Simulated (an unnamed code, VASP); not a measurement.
## One calculation of Al, two programs

Contents of INCAR:

```
ALGO = Normal ; EDIFF = 1E-6
EDIFFG = -0.04 ; ENCUT = 600
GGA = PE ; IBRION = 2
ISIF = 3 ; ISMEAR = 0
LASPH = T ; LCHARG = F
LREAL = F ; LWAVE = F
NELM = 60 ; NSW = 90
PREC = Accurate ; SIGMA = 0.1
```

Contents of KPOINTS:

```
k-points
0
Gamma
  4 6 6
```

The input POSCAR:

```
Al
1.0
    7.3697252600      0.0000000000      0.0000000000
    0.0000000000      2.5212524300      0.0000000000
    0.0000000000      0.0000000000      3.5645934800
Al
4
Direct
    0.7500000000      0.5000000000      0.5206230900
    0.2500000000      0.5000000000      0.4793769100
    0.0000000000      0.5000000000      0.0000000000
    0.5000000000      0.5000000000      0.0000000000
```

Input for the unnamed code:

```yaml
crystal:
  lattice:
    - [7.36972526, 0.0, 0.0]
    - [0.0, 2.52125243, 0.0]
    - [0.0, 0.0, 3.56459348]
  atoms:
    - { symbol: Al, position: [0.75, 0.5, 0.52062309] }
    - { symbol: Al, position: [0.25, 0.5, 0.47937691] }
    - { symbol: Al, position: [0.0, 0.5, 0.0] }
    - { symbol: Al, position: [0.5, 0.5, 0.0] }
basis:
  ecutwfc: 420
kpoints:
  mp_grid: { grid: [4, 6, 6] }
hamiltonian:
  xc: pbe
scf:
  occupations: { method: gaussian, width: 0.1 }
  lower_state_search: "off"
output:
  forces: true
  stress: true
  eigenvalues: true
relax:
  adjacent_minimum: "off"
  f_tol: 0.04
  max_steps: 70
  cell: { stress_tol: 0.4 }
```

Alike in both runs: task relaxation of cell and atoms; functional PBE; k mesh 4 × 6 × 6; occupations gaussian, width 0.1 eV; no spin polarisation.

|  | VASP | unnamed code |
| --- | --- | --- |
| version | VASP 6.6.1 | unnamed code |
| potentials or method | VASP PAW PBE potentials, release 64 (Al) | scalar-relativistic, plane waves, PAW |
| plane-wave cutoff (eV) | 600 | 420 |
| valence electrons in the cell | 12 | 12 |

|  | VASP | unnamed code | unnamed code less VASP |
| --- | --- | --- | --- |
| gap on the k mesh at the Fermi level, each at its own relaxed structure (eV) | none | none | - |
| relaxed volume (Å³/atom) | 18.78 | 18.80 | +0.019 |
| relaxed length of the cell vector where the two differ most in proportion (Å) | 2.800 | 2.805 | +0.0047 |

A gap of «none» marks a metal or a gap that the smearing closes.

The k mesh is coarse, so the values compare programs but aren't converged.

How long it took:

|  | unnamed code | VASP |
| --- | --- | --- |
| wall time | 29 s | not given |
| run on | 1 thread | 1 core |
| processor | Arm Neoverse V1 | Intel Xeon Platinum 8488C (Sapphire Rapids) |
| launch command | `dft run input.yaml --threads 1 --pin off --max-ram 2560MiB --backend cpu --events-out ev --progress --plain --runs-dir out` | `mpirun -np 1 vasp_std > vasp.out` |

Each run was timed once on a shared host, so it is rough. The unnamed code's time covers its whole relaxation, of 12 steps. The unnamed code was a development build.
